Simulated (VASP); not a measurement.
# Zn11CdS12 (a cell with a defect) in VASP: relaxation of the atoms with PBE

Aim: the relaxation of the atoms of Zn11CdS12 (a cell with a defect) with PBE.

Everything below comes from runs of VASP 6.6.1. Logs are shortened: lines on timing, memory, paths and dates and some standing lists are left out, and cuts for length are marked.

## 1. The cell of the first run

The cell holds a defect, 24 atoms: a = 6.621 Å, b = 6.621 Å, c = 12.520 Å, α = 90.00°, β = 90.00°, γ = 120.00°.

## 2. Relaxation of the atoms, PBE

INCAR reads:

```
PREC     = Accurate       # precision mode
ENCUT    = 520            # plane-wave cutoff, eV
EDIFF    = 1E-6           # SCF threshold, eV
ISMEAR   = -1             # smearing method
SIGMA    = 0.01           # smearing width, eV
LREAL    = Auto         
LASPH    = True           # aspherical terms in the spheres
NELM     = 100            # most SCF steps
ALGO     = Normal         # electronic algorithm
ISIF     = 2              # what is computed and relaxed
LWAVE    = False          # write WAVECAR
LCHARG   = False          # write CHGCAR
GGA      = PE             # functional
IBRION   = 2              # ionic algorithm
NSW      = 60             # ionic steps
EDIFFG   = -0.03          # ionic threshold
LUSENCCL = False
```

KPOINTS reads:

```
regular mesh
0
Gamma
  3 3 2
```

POSCAR reads:

```
Zn11CdS12
1.0
    5.7340500000      3.3105553110      0.0000000000
   -5.7340500000      3.3105553110      0.0000000000
    0.0000000000      0.0000000000     12.5200000000
Cd Zn S
1 11 12
Direct
    0.0000000000      0.0000000000      0.0000000000
    0.3333333333      0.6666666667      0.0000000000
    0.6666666667      0.3333333333      0.0000000000
    0.0000000000      0.0000000000      0.5000000000
    0.3333333333      0.6666666667      0.5000000000
    0.6666666667      0.3333333333      0.5000000000
    0.3333333333      0.3333333334      0.2500000000
    0.6666666667      0.0000000000      0.2500000000
    0.0000000000      0.6666666667      0.2500000000
    0.3333333333      1.0000000000      0.7500000000
    0.6666666667      0.6666666666      0.7500000000
    0.0000000000      0.3333333333      0.7500000000
    0.0000000000      0.0000000000      0.1875000000
    0.3333333333      0.6666666667      0.1875000000
    0.6666666667      0.3333333333      0.1875000000
    0.0000000000      0.0000000000      0.6875000000
    0.3333333333      0.6666666667      0.6875000000
    0.6666666667      0.3333333333      0.6875000000
    0.3333333333      0.3333333334      0.4375000000
    0.6666666667      0.0000000000      0.4375000000
    0.0000000000      0.6666666667      0.4375000000
    0.3333333333      1.0000000000      0.9375000000
    0.6666666667      0.6666666666      0.9375000000
    0.0000000000      0.3333333333      0.9375000000
```

Potentials or basis: VASP PAW PBE potentials, release 64 (Cd, Zn, S).

On the command line:

```
$ cat potpaw_PBE.64/Cd/POTCAR potpaw_PBE.64/Zn/POTCAR potpaw_PBE.64/S/POTCAR > POTCAR
$ mpirun -np 1 vasp_std > vasp.out
```

OUTCAR:

```text
PREC = Accurate
   ENCUT = 520
   EDIFF = 1E-6
   ISMEAR = -1
   LREAL = Auto
   LASPH = True
   NELM = 100
   ISIF = 2
   GGA = PE
   IBRION = 2
   NSW = 60
   EDIFFG = -0.03

 ion  position               nearest neighbor table
   1  0.000  0.000  0.000-  22 2.34  24 2.34  23 2.34  13 2.35
   2  0.333  0.667  0.000-  22 2.34  24 2.34  23 2.34  14 2.35
   3  0.667  0.333  0.000-  24 2.34  23 2.34  22 2.34  15 2.35
   4  0.000  0.000  0.500-  20 2.34  21 2.34  19 2.34  16 2.35
   5  0.333  0.667  0.500-  21 2.34  19 2.34  20 2.34  17 2.35
   6  0.667  0.333  0.500-  20 2.34  21 2.34  19 2.34  18 2.35
[... 16 lines left out ...]
  23  0.667  0.667  0.938-   3 2.34   1 2.34   2 2.34  11 2.35
  24  0.000  0.333  0.938-   1 2.34   3 2.34   2 2.34  12 2.35

  LATTYP: Found a hexagonal cell.
 ALAT       =     6.6211106221
 C/A-ratio  =     1.8909214352

  Lattice vectors:

 A1 = (   5.7340500000,   3.3105553110,   0.0000000000)
 A2 = (  -5.7340500000,   3.3105553110,   0.0000000000)
 A3 = (   0.0000000000,   0.0000000000,  12.5200000000)

Analysis of symmetry for initial positions (statically):
=====================================================================
 Subroutine PRICEL returns:
 Original cell was already a primitive cell.

 Routine SETGRP: Setting up the symmetry group for a
 hexagonal supercell.

 Subroutine GETGRP returns: Found  6 space group operations
 (whereof  6 operations were pure point group operations)
 out of a pool of 24 trial point group operations.

The static configuration has the point symmetry C_3v.

Analysis of symmetry for dynamics (positions and initial velocities):
=====================================================================
 Subroutine PRICEL returns:
 Original cell was already a primitive cell.

 Routine SETGRP: Setting up the symmetry group for a
 hexagonal supercell.

 Subroutine GETGRP returns: Found  6 space group operations
 (whereof  6 operations were pure point group operations)
 out of a pool of 24 trial point group operations.

The dynamic configuration has the point symmetry C_3v.

 Subroutine INISYM returns: Found  6 space group operations
 (whereof  6 operations are pure point group operations),
 and found     1 'primitive' translations

----------------------------------------------------------------------------------------

                                     Primitive cell

  volume of cell :     475.3316

  direct lattice vectors                    reciprocal lattice vectors
     5.734050000  3.310555311  0.000000000     0.087198403  0.151032064 -0.000000000
    -5.734050000  3.310555311  0.000000000    -0.087198403  0.151032064  0.000000000
     0.000000000  0.000000000 12.520000000     0.000000000 -0.000000000  0.079872204

  length of vectors
     6.621110622  6.621110622 12.520000000     0.174396805  0.174396805  0.079872204

  position of ions in fractional coordinates (direct lattice)
     0.000000000  0.000000000  0.000000000
     0.333333333  0.666666667  0.000000000
     0.666666667  0.333333333  0.000000000
     0.000000000  0.000000000  0.500000000
     0.333333333  0.666666667  0.500000000
     0.666666667  0.333333333  0.500000000
[... 16 lines left out ...]
     0.666666667  0.666666667  0.937500000
     0.000000000  0.333333333  0.937500000

  ion indices of the primitive-cell ions
   primitive index   ion index
                 1           1
                 2           2
                 3           3
                 4           4
                 5           5
                 6           6
[... 16 lines left out ...]
                23          23
                24          24

----------------------------------------------------------------------------------------

 KPOINTS: regular mesh

Automatic generation of k-mesh.
 Grid dimensions read from file:
 generate k-points for:    3    3    2

 Generating k-lattice:

  Cartesian coordinates                     Fractional coordinates (reciprocal lattice)
     0.029066134  0.050344021 -0.000000000     0.333333333  0.000000000  0.000000000
    -0.029066134  0.050344021  0.000000000     0.000000000  0.333333333  0.000000000
     0.000000000 -0.000000000  0.039936102     0.000000000  0.000000000  0.500000000

  Length of vectors
     0.058132268  0.058132268  0.039936102

  Shift w.r.t. Gamma in fractional coordinates (k-lattice)
     0.000000000  0.000000000  0.000000000

 Subroutine IBZKPT returns following result:
 ===========================================

 Found      6 irreducible k-points:

 Following reciprocal coordinates:
            Coordinates               Weight
  0.000000  0.000000  0.000000      1.000000
  0.333333  0.000000  0.000000      6.000000
  0.333333  0.333333  0.000000      2.000000
  0.000000  0.000000  0.500000      1.000000
  0.333333  0.000000  0.500000      6.000000
  0.333333  0.333333  0.500000      2.000000
   k-points           NKPTS =      6   k-points in BZ     NKDIM =      6   number of bands    NBANDS=    129
   number of dos      NEDOS =    301   number of ions     NIONS =     24
   total plane-waves  NPLWV = 240000
   dimension x,y,z NGX =    50 NGY =   50 NGZ =   96
   dimension x,y,z NGXF=   100 NGYF=  100 NGZF=  192
   ions per type =               1  11  12
   NGX,Y,Z   is equivalent  to a cutoff of  12.55, 12.55, 12.75 a.u.
   NGXF,Y,Z  is equivalent  to a cutoff of  25.11, 25.11, 25.49 a.u.
 SYSTEM =  unknown system
   PREC   = accura    normal or accurate (medium, high low for compatibility)
   ISTART =      0    job   : 0-new  1-cont  2-samecut
   ICHARG =      2    charge: 1-file 2-atom 10-const
   ISPIN  =      1    spin polarized calculation?
   LNONCOLLINEAR =      F non collinear calculations
   LSORBIT =      F    spin-orbit coupling
   LASPH  =      T    aspherical Exc in radial PAW
   ENCUT  =  520.0 eV  38.22 Ry    6.18 a.u.  12.31 12.31 23.28*2*pi/ulx,y,z
   NELM   =    100;   NELMIN=  2; NELMDL= -5     # of ELM steps
   EDIFF  = 0.1E-05   stopping-criterion for ELM
   LREAL  =      T    real-space projection
   EDIFFG = -.3E-01   stopping-criterion for IOM
   NSW    =     60    number of steps for IOM
   IBRION =      2    ionic relax: 0-MD 1-quasi-New 2-CG
   NFREE  =      1    steps in history (QN), initial steepest desc. (CG)
   ISIF   =      2    stress and relaxation
   ISYM   =      2    0-nonsym 1-usesym 2-fastsym
   POTIM  = 0.5000    time-step for ionic-motion
   TEBEG  =    0.0;   TEEND  =   0.0 temperature during run
   PSTRESS=    0.0 pullay stress
   NELECT =     216.0000    total number of electrons
   NUPDOWN=      -1.0000    fix difference up-down
   EMIN   =  10.00;   EMAX   =-10.00  energy-range for DOS
   EFERMI =   0.00;   METHOD = LEGACY
   ISMEAR =    -1;   SIGMA  =   0.01  broadening in eV -4-tet -1-fermi 0-gaus
   EFERMI_NEDOS =   21; number of points for ismear=-14 and -15
   IALGO  =     38    algorithm
   IMIX   =      4    mixing-type and parameters
     AMIX     =   0.40;   BMIX     =  1.00
     AMIX_MAG =   1.60;   BMIX_MAG =  1.00
  volume/ion in A,a.u.               =      19.81       133.65
  Fermi-wavevector in a.u.,A,eV,Ry     =   1.258618  2.378443 21.553244  1.584119
  Thomas-Fermi vector in A             =   2.392218
   LORBIT       =      0    0 simple, 1 ext, 2 COOP (PROOUT), +10 PAW based schemes
   GGA     = PE    functional components
   LHFCALC =     F    Hartree Fock is set to
   AEXX    =    0.0000 exact exchange contribution
   IVDW    =     0    specifies the selected vdW correction
   LEPSILON=     F    determine dielectric tensor
   LRPA    =     F    only Hartree local field effects (RPA)
 conjugate gradient relaxation of ions
 non-spin polarized calculation
  energy-cutoff  :      520.00
  volume of cell :      475.33
 maximum number of plane-waves:     12850
 NGX is ok and might be reduce to    50

--------------------------------------- Ionic step        1  -------------------------------------------

 number of electron     215.9999950 magnetization

 Free energy of the ion-electron system (eV)
  ---------------------------------------------------
  ext. energy  EPLUGINS =         0.00000000
  ---------------------------------------------------
  free energy    TOTEN  =       -80.61239226 eV

  energy without entropy =      -80.61239226  energy(sigma->0) =      -80.61239226

------------------------ aborting loop because EDIFF is reached ----------------------------------------

  FORCE on cell =-STRESS in cart. coord.  units (eV):
  Direction    XX          YY          ZZ          XY          YZ          ZX
  --------------------------------------------------------------------------------------
  -------------------------------------------------------------------------------------
  Total       11.1552255     11.1552255     10.6387975      0.0000000      0.0000000      0.0000000
  in kB       37.6003846     37.6003846     35.8596854      0.0000000      0.0000000      0.0000000
  external PRESSURE =      37.0201515 kB  Pullay stress =       0.0000000 kB
[... 155 lines left out ...]
  FREE ENERGIE OF THE ION-ELECTRON SYSTEM (eV)
  ---------------------------------------------------
  free  energy   TOTEN  =       -81.1171876731 eV

  energy  without entropy=      -81.1171876731  energy(sigma->0) =      -81.11718767

[... ionic steps 4 to 7 ...]

--------------------------------------- Ionic step        8  -------------------------------------------

 number of electron     216.0000022 magnetization

------------------------ aborting loop because EDIFF is reached ----------------------------------------
[... 111 lines left out ...]
--------------------------------------- Ionic step       10  -------------------------------------------

 number of electron     216.0000029 magnetization

 Free energy of the ion-electron system (eV)
  ---------------------------------------------------
  ext. energy  EPLUGINS =         0.00000000
  ---------------------------------------------------
  free energy    TOTEN  =       -81.15732539 eV

  energy without entropy =      -81.15732539  energy(sigma->0) =      -81.15732539

 E-fermi :   2.4519     XC(G=0):  -9.6639

 val. band max:        2.2163530933   @ k =   0.0000   0.0000   0.0000
 cond. band min:       4.2845675627   @ k =   0.0000   0.0000   0.0000
 fundamental gap:      2.0682144694
 Fermi energy:         2.4519378034

 k-point     1 :       0.0000    0.0000    0.0000
  band No.  band energies     occupation
      1     -11.0059      2.00000
      2     -10.6120      2.00000
      3     -10.5533      2.00000
      4     -10.0854      2.00000
      5      -9.8935      2.00000
      6      -9.8679      2.00000
[... 727 lines left out ...]
    119       6.5526      0.00000
    120       6.5527      0.00000
 [bands above 120 left out]

------------------------ aborting loop because EDIFF is reached ----------------------------------------

  FORCE on cell =-STRESS in cart. coord.  units (eV):
  Direction    XX          YY          ZZ          XY          YZ          ZX
  --------------------------------------------------------------------------------------
  -------------------------------------------------------------------------------------
  Total        9.3452961      9.3452961      9.3421023      0.0000000      0.0000000      0.0000000
  in kB       31.4997424     31.4997424     31.4889771      0.0000000      0.0000000      0.0000000
  external PRESSURE =      31.4961540 kB  Pullay stress =       0.0000000 kB
[... 39 lines left out ...]
  FREE ENERGIE OF THE ION-ELECTRON SYSTEM (eV)
  ---------------------------------------------------
  free  energy   TOTEN  =       -81.1573253905 eV

  energy  without entropy=      -81.1573253905  energy(sigma->0) =      -81.15732539

 reached required accuracy - stopping structural energy minimisation
```

Wall time 14 min (1 × NVIDIA H100 80GB with 1 thread of Intel Xeon Platinum 8481C at 2.70GHz (Sapphire Rapids), shared host); peak memory 1.6 GiB.

What came out:

```
Free energy                  : -81.1573 eV
Energy gained by relaxing    : 22.7 meV/atom
Ionic steps                  : 10
Pressure after relaxing      : 3.1 GPa
Largest force after relaxing : 0.027 eV/Å
Band gap on the k mesh       : 2.07 eV
```

Forces on the atoms (eV/Å):
```
Cd   0.000  0.000 -0.001
Zn   0.000  0.000  0.013
Zn   0.000  0.000  0.013
Zn   0.000  0.000  0.017
Zn   0.000  0.000 -0.002
Zn   0.000  0.000 -0.002
Zn   0.000 -0.007 -0.007
Zn   0.006  0.004 -0.007
Zn  -0.006  0.004 -0.007
Zn  -0.011 -0.006 -0.003
Zn   0.000  0.013 -0.003
Zn   0.011 -0.006 -0.003
S    0.000  0.000 -0.007
S    0.000  0.000 -0.006
S    0.000  0.000 -0.006
S    0.000  0.000  0.016
S    0.000  0.000 -0.027
S    0.000  0.000 -0.027
S    0.000 -0.014  0.016
S    0.012  0.007  0.016
S   -0.012  0.007  0.016
S   -0.011 -0.006  0.001
S    0.000  0.013  0.001
S    0.011 -0.006  0.001
```

The path:
| step | energy change (eV) | largest force (eV/Å) | pressure (GPa) |
| --- | --- | --- | --- |
| 1 | 0.0000 | 1.9518 | 3.70 |
| 2 | -0.4521 | 0.5636 | 3.28 |
| 3 | -0.5048 | 0.2707 | 3.19 |
| 4 | -0.5048 | 0.2657 | 3.20 |
| 5 | -0.5275 | 0.1479 | 3.18 |
| 6 | -0.5362 | 0.1357 | 3.17 |
| 7 | -0.5420 | 0.0573 | 3.16 |
| 8 | -0.5431 | 0.0761 | 3.15 |
| 9 | -0.5445 | 0.0360 | 3.15 |
| 10 | -0.5449 | 0.0270 | 3.15 |

Final structure:
```yaml
crystal:
  lattice:
    - [5.73405, 3.31056, 0.00000]
    - [-5.73405, 3.31056, 0.00000]
    - [0.00000, 0.00000, 12.52000]
  atoms:
    - { symbol: Cd, position: [0.00000, 0.00000, 0.99979] }
    - { symbol: Zn, position: [0.33333, 0.66667, 0.00134] }
    - { symbol: Zn, position: [0.66667, 0.33333, 0.00134] }
    - { symbol: Zn, position: [0.00000, 0.00000, 0.50010] }
    - { symbol: Zn, position: [0.33333, 0.66667, 0.49987] }
    - { symbol: Zn, position: [0.66667, 0.33333, 0.49987] }
    - { symbol: Zn, position: [0.33702, 0.33702, 0.25285] }
    - { symbol: Zn, position: [0.66298, 0.00000, 0.25285] }
    - { symbol: Zn, position: [0.00000, 0.66298, 0.25285] }
    - { symbol: Zn, position: [0.33620, 0.00000, 0.74694] }
    - { symbol: Zn, position: [0.66380, 0.66380, 0.74694] }
    - { symbol: Zn, position: [0.00000, 0.33620, 0.74694] }
    - { symbol: S, position: [0.00000, 0.00000, 0.19961] }
    - { symbol: S, position: [0.33333, 0.66667, 0.18784] }
    - { symbol: S, position: [0.66667, 0.33333, 0.18784] }
    - { symbol: S, position: [0.00000, 0.00000, 0.68772] }
    - { symbol: S, position: [0.33333, 0.66667, 0.68505] }
    - { symbol: S, position: [0.66667, 0.33333, 0.68505] }
    - { symbol: S, position: [0.33441, 0.33441, 0.43906] }
    - { symbol: S, position: [0.66558, 0.00000, 0.43906] }
    - { symbol: S, position: [0.00000, 0.66558, 0.43906] }
    - { symbol: S, position: [0.35502, 0.00000, 0.93268] }
    - { symbol: S, position: [0.64498, 0.64498, 0.93268] }
    - { symbol: S, position: [0.00000, 0.35502, 0.93268] }
```
